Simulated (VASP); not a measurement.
# Li (Cmcm) in VASP: further runs

Runs on Li. Level: PBEsol. Tasks: single point, relaxation of cell and atoms.

Everything below comes from runs of VASP 6.6.1. Logs are shortened: lines on timing, memory, paths and dates and some standing lists are left out, and cuts for length are marked.

### Step 1. The cell of the first run

The structure is orthorhombic, space group Cmcm (No. 63). The conventional cell has a = 3.055 Å, b = 5.313 Å, c = 4.986 Å, α = 90.00°, β = 90.00°, γ = 90.00°. Li (site symmetry m2m) has 12 Li at 3.05 to 3.06 Å within 4.0 Å.

This isn't the form of Li at room conditions, which is bcc.

### Step 2. Single point, PBEsol

INCAR reads:

```
SYSTEM = Li
ALGO = Normal ; EDIFF = 1E-7
ENCUT = 520 ; GGA = PS
ISIF = 2 ; ISMEAR = 0
LASPH = .True. ; LCHARG = .False.
LREAL = .False. ; LWAVE = .False.
NBANDS = 10 ; NELM = 60
PREC = Accurate ; SIGMA = 0.1
```

KPOINTS reads:

```
k-points
0
Gamma
  16 16 8
  0 0 0
```

POSCAR reads:

```
Li
1.0
    1.5274755796     -2.6563441942      0.0000000000
    1.5274755796      2.6563441942      0.0000000000
    0.0000000000      0.0000000000      4.9860926803
Li
2
Direct
    0.8343901456      0.1656098544      0.7500000000
    0.1656098544      0.8343901456      0.2500000000
```

Potentials or basis: VASP PAW PBE potentials, release 64 (Li_sv).

Run with:

```sh
> cat potpaw_PBE.64/Li_sv/POTCAR > POTCAR
> mpirun -np 1 vasp_std > vasp.out
```

OUTCAR:

```text
SYSTEM = Li
   EDIFF = 1E-7
   ENCUT = 520
   GGA = PS
   ISIF = 2
   ISMEAR = 0
   LASPH = .True.
   LREAL = .False.
   NELM = 60
   PREC = Accurate

 ion  position               nearest neighbor table
   1  0.834  0.166  0.750-
   2  0.166  0.834  0.250-

  LATTYP: Found a base centered orthorhombic cell.
 ALAT       =     3.0549511592
 B/A-ratio  =     1.7390420048
 C/A-ratio  =     1.6321349902

  Lattice vectors:

 A1 = (   1.5274755796,  -2.6563441942,   0.0000000000)
 A2 = (   1.5274755796,   2.6563441942,   0.0000000000)
 A3 = (   0.0000000000,   0.0000000000,   4.9860926803)

Analysis of symmetry for initial positions (statically):
=====================================================================
 Subroutine PRICEL returns:
 Original cell was already a primitive cell.

 Routine SETGRP: Setting up the symmetry group for a
 base centered orthorhombic supercell.

 Subroutine GETGRP returns: Found  8 space group operations
 (whereof  4 operations were pure point group operations)
 out of a pool of  8 trial point group operations.

The static configuration has the point symmetry C_2h.
 The point group associated with its full space group is D_2h.

Analysis of symmetry for dynamics (positions and initial velocities):
=====================================================================
 Subroutine PRICEL returns:
 Original cell was already a primitive cell.

 Routine SETGRP: Setting up the symmetry group for a
 base centered orthorhombic supercell.

 Subroutine GETGRP returns: Found  8 space group operations
 (whereof  4 operations were pure point group operations)
 out of a pool of  8 trial point group operations.

The dynamic configuration has the point symmetry C_2h.
 The point group associated with its full space group is D_2h.

 Subroutine INISYM returns: Found  8 space group operations
 (whereof  4 operations are pure point group operations),
 and found     1 'primitive' translations

----------------------------------------------------------------------------------------

                                     Primitive cell

  volume of cell :      40.4622

  direct lattice vectors                    reciprocal lattice vectors
     1.527475580 -2.656344194  0.000000000     0.327337475 -0.188228619  0.000000000
     1.527475580  2.656344194  0.000000000     0.327337475  0.188228619  0.000000000
     0.000000000  0.000000000  4.986092680     0.000000000  0.000000000  0.200557844
[... 89 lines left out ...]
   NFREE  =      0    steps in history (QN), initial steepest desc. (CG)
   ISIF   =      2    stress and relaxation
   ISYM   =      2    0-nonsym 1-usesym 2-fastsym
   POTIM  = 0.5000    time-step for ionic-motion
   TEBEG  =    0.0;   TEEND  =   0.0 temperature during run
   PSTRESS=    0.0 pullay stress
   NELECT =       6.0000    total number of electrons
   NUPDOWN=      -1.0000    fix difference up-down
   EMIN   =  10.00;   EMAX   =-10.00  energy-range for DOS
   EFERMI =   0.00;   METHOD = LEGACY
   ISMEAR =     0;   SIGMA  =   0.10  broadening in eV -4-tet -1-fermi 0-gaus
   EFERMI_NEDOS =   21; number of points for ismear=-14 and -15
   IALGO  =     38    algorithm
   IMIX   =      4    mixing-type and parameters
     AMIX     =   0.40;   BMIX     =  1.00
     AMIX_MAG =   1.60;   BMIX_MAG =  1.00
  volume/ion in A,a.u.               =      20.23       136.53
  Fermi-wavevector in a.u.,A,eV,Ry     =   0.866514  1.637474 10.215887  0.750847
  Thomas-Fermi vector in A             =   1.984914
   LORBIT       =      0    0 simple, 1 ext, 2 COOP (PROOUT), +10 PAW based schemes
   GGA     = PS    functional components
   LHFCALC =     F    Hartree Fock is set to
   AEXX    =    0.0000 exact exchange contribution
   IVDW    =     0    specifies the selected vdW correction
   LEPSILON=     F    determine dielectric tensor
   LRPA    =     F    only Hartree local field effects (RPA)
 non-spin polarized calculation
 Gauss-broadening in eV      SIGMA  =   0.10
  energy-cutoff  :      520.00
  volume of cell :       40.46
 maximum number of plane-waves:      1105
   NGX = 11   NGY = 11   NGZ = 19

 number of electron       6.0000000 magnetization

 Free energy of the ion-electron system (eV)
  ---------------------------------------------------
  ext. energy  EPLUGINS =         0.00000000
  ---------------------------------------------------
  free energy    TOTEN  =        -3.93802145 eV

  energy without entropy =       -3.93369962  energy(sigma->0) =       -3.93586054

 E-fermi :   0.6281     XC(G=0):  -7.0223

 val. band max:        0.6276397122   @ k =   0.0000   0.0000   0.0000
 cond. band min:       0.6608926102   @ k =   0.5000   0.4375   0.2500
 fundamental gap:      0.0332528980
 Fermi energy:         0.6281352268

 k-point     1 :       0.0000    0.0000    0.0000
  band No.  band energies     occupation
      1     -45.2767      2.00000
      2     -45.2574      2.00000
      3      -2.9256      2.00000
      4       0.6276      1.00559
      5       3.5908      0.00000
      6      13.0437      0.00000
      7      13.1310      0.00000
      8      14.4821      0.00000
      9      14.5035      0.00000
     10      15.1899      0.00000
[... 287 lines left out ...]
 k-point    24 :      -0.0625    0.0625    0.0000
  band No.  band energies     occupation
      1     -45.2761      2.00000
      2     -45.2571      2.00000
      3      -2.8638      2.00000
      4       0.7093      0.25099
      5       3.6136      0.00000
      6      12.3332      0.00000
      7      12.6343      0.00000
      8      14.4887      0.00000
      9      14.8347      0.00000
     10      15.1159      0.00000

 [... further k-points ...]

------------------------ aborting loop because EDIFF is reached ----------------------------------------

  FORCE on cell =-STRESS in cart. coord.  units (eV):
  Direction    XX          YY          ZZ          XY          YZ          ZX
  --------------------------------------------------------------------------------------
  -------------------------------------------------------------------------------------
  Total       -0.0345181     -0.0431464     -0.0026150      0.0000000     -0.0000000      0.0000000
  in kB       -1.3668108     -1.7084642     -0.1035452      0.0000000     -0.0000000      0.0000000
  external PRESSURE =      -1.0596067 kB  Pullay stress =       0.0000000 kB

 VOLUME and BASIS-vectors are now :
 -----------------------------------------------------------------------------
  energy-cutoff  :      520.00
  volume of cell :       40.46
      direct lattice vectors                 reciprocal lattice vectors
     1.527475580 -2.656344194  0.000000000     0.327337475 -0.188228619  0.000000000
     1.527475580  2.656344194  0.000000000     0.327337475  0.188228619  0.000000000
     0.000000000  0.000000000  4.986092680     0.000000000  0.000000000  0.200557844

 POSITION                                       TOTAL-FORCE (eV/Angst)
 -----------------------------------------------------------------------------------
      1.52748     -1.77651      3.73957         0.000000      0.000062      0.000000
      1.52748      1.77651      1.24652         0.000000     -0.000062      0.000000
 -----------------------------------------------------------------------------------
    total drift:                                0.000000      0.000000      0.000000

  FREE ENERGIE OF THE ION-ELECTRON SYSTEM (eV)
  ---------------------------------------------------
  free  energy   TOTEN  =        -3.9380214543 eV

  energy  without entropy=       -3.9336996215  energy(sigma->0) =       -3.93586054
```

OSZICAR:

```text
N       E                     dE             d eps       ncg     rms          rms(c)
DAV:   1     0.172476389986E+02    0.17248E+02   -0.31855E+03  7308   0.569E+02
DAV:   2    -0.110722432166E+01   -0.18355E+02   -0.17772E+02  9146   0.110E+02
DAV:   3    -0.388489469924E+01   -0.27777E+01   -0.27556E+01 12196   0.328E+01
DAV:   4    -0.394239611467E+01   -0.57501E-01   -0.57417E-01  9512   0.484E+00
DAV:   5    -0.394291407687E+01   -0.51796E-03   -0.51792E-03  9886   0.470E-01    0.485E-01
DAV:   6    -0.393946217035E+01    0.34519E-02   -0.12658E-03 11600   0.183E-01    0.270E-01
DAV:   7    -0.393797856375E+01    0.14836E-02   -0.28195E-03 11110   0.288E-01    0.371E-02
DAV:   8    -0.393802203496E+01   -0.43471E-04   -0.46806E-04  9394   0.135E-01    0.806E-03
DAV:   9    -0.393802172838E+01    0.30659E-06   -0.43989E-06 10272   0.157E-02    0.106E-03
DAV:  10    -0.393802151654E+01    0.21183E-06   -0.19912E-07  8700   0.402E-03    0.678E-04
DAV:  11    -0.393802145434E+01    0.62205E-07   -0.17904E-08  5492   0.133E-03
   1 F= -.39380215E+01 E0= -.39358605E+01  d E =-.432183E-02
```

stdout:

```text
POSCAR found type information on POSCAR Li
 POSCAR found :  1 types and       2 ions
 scaLAPACK will be used
 -----------------------------------------------------------------------------
|                                                                             |
|                                                                             |
|     You enforced a specific xc type in the INCAR file but a different       |
|     I HOPE YOU KNOW WHAT YOU ARE DOING!                                     |
|                                                                             |
 -----------------------------------------------------------------------------

 LDA part: xc-table for (Slater+PW92), standard interpolation
 POSCAR, INCAR and KPOINTS ok, starting setup
 FFT: planning ... GRIDC
 FFT: planning ... GRID_SOFT
 FFT: planning ... GRID
 WAVECAR not read
 entering main loop
```

Wall time 2.8 min (1 thread of Oxide Virtual Turin-like, shared host); peak memory 0.19 GiB.

Results:

```yaml
Free_energy: -3.9380 eV
Band_gap_on_the_k_mesh: zero (bands 3 and 4 overlap by 4.36 eV)
```

Levels at points of the mesh, in eV from the Fermi level:
```tsv
k point	band 1	band 2	band 3	band 4	band 5	band 6
(0.00, 0.00, 0.00)	-45.90	-45.89	-3.55	0.00	2.96	12.42
(0.50, 0.00, 0.00)	-45.89	-45.88	-0.09	1.06	4.70	5.87
(0.50, 0.50, 0.00)	-45.89	-45.88	-0.09	1.01	4.69	5.82
(0.00, 0.00, 0.50)	-45.90	-45.90	-2.44	-2.44	8.04	8.04
(0.50, 0.00, 0.50)	-45.88	-45.88	0.69	0.69	3.52	3.52
(0.50, 0.50, 0.50)	-45.88	-45.88	0.66	0.66	3.50	3.50
```

Caveat: the cutoff is under 1.25 times the usual one of these potentials, so pressure, stress and relaxed cells hold a basis-set (Pulay) error; the PAW data sets were made with another functional, which shifts forces and pressure a little.

### Step 3. Relaxation of cell and atoms, PBEsol

INCAR reads:

```
SYSTEM = Li
ALGO = Fast
EDIFF = 1E-7
EDIFFG = -0.01
ENCUT = 600
GGA = PS
IBRION = 2
ISIF = 3
ISMEAR = 0
LASPH = .True.
LCHARG = .False.
LREAL = .False.
LWAVE = .False.
NELM = 100
NSW = 80
PREC = Accurate
SIGMA = 0.1
```

KPOINTS is that of step 2.

POSCAR is that of step 2.

Potentials or basis: VASP PAW PBE potentials, release 64 (Li_sv).

Run with:

```sh
> cat potpaw_PBE.64/Li_sv/POTCAR > POTCAR
> mpirun -np 1 vasp_std > vasp.out
```

Wall time 4.4 min (1 thread of Oxide Virtual Turin-like, shared host); peak memory 0.2 GiB.

Results (log left out):

```
Free energy                           : -3.9392 eV
Relaxed volume                        : 20.02 Å³/atom
Relaxed cell                          : a = 3.049 Å, b = 3.049 Å, c = 4.980 Å, α = 90.00°, β = 90.00°, γ = 120.16°
Space group after relaxing (to 0.1 Å) : P6_3/mmc (No. 194)
Energy gained by relaxing             : 0.1 meV/atom
Ionic steps                           : 3
Pressure after relaxing               : 0.0 GPa
Band gap on the k mesh                : zero (bands 3 and 4 overlap by 4.39 eV)
```

The path:
```
step  energy change (eV)  largest force (eV/Å)  pressure (GPa)  volume (Å³)
   1              0.0000                0.0001           -0.15        40.46
   2             -0.0001                0.0002           -0.11        40.35
   3             -0.0003                0.0006           -0.01        40.03
```

Final structure:
```yaml
crystal:
  lattice:
    - [1.52095, -2.64278, 0.00000]
    - [1.52095, 2.64278, 0.00000]
    - [0.00000, 0.00000, 4.97958]
  atoms:
    - { symbol: Li, position: [0.83439, 0.16561, 0.75000] }
    - { symbol: Li, position: [0.16561, 0.83439, 0.25000] }
```

Levels at points of the mesh, in eV from the Fermi level:
```
           k point  band 1  band 2  band 3  band 4  band 5  band 6  band 7
(0.00, 0.00, 0.00)  -45.88  -45.86   -3.57   -0.02    2.97   12.56   12.63
(0.50, 0.00, 0.00)  -45.86  -45.85   -0.08    1.08    4.73    5.90    6.31
(0.50, 0.50, 0.00)  -45.86  -45.85   -0.09    1.03    4.72    5.85    6.34
(0.00, 0.00, 0.50)  -45.87  -45.87   -2.45   -2.45    8.04    8.04   13.49
(0.50, 0.00, 0.50)  -45.86  -45.86    0.69    0.69    3.55    3.55    9.90
(0.50, 0.50, 0.50)  -45.86  -45.86    0.67    0.67    3.55    3.55    9.96
```

Caveat: the cutoff is under 1.25 times the usual one of these potentials, so pressure, stress and relaxed cells hold a basis-set (Pulay) error; the PAW data sets were made with another functional, which shifts forces and pressure a little.

The gap in the log of VASP goes by the Fermi energy; the results here count the filled bands.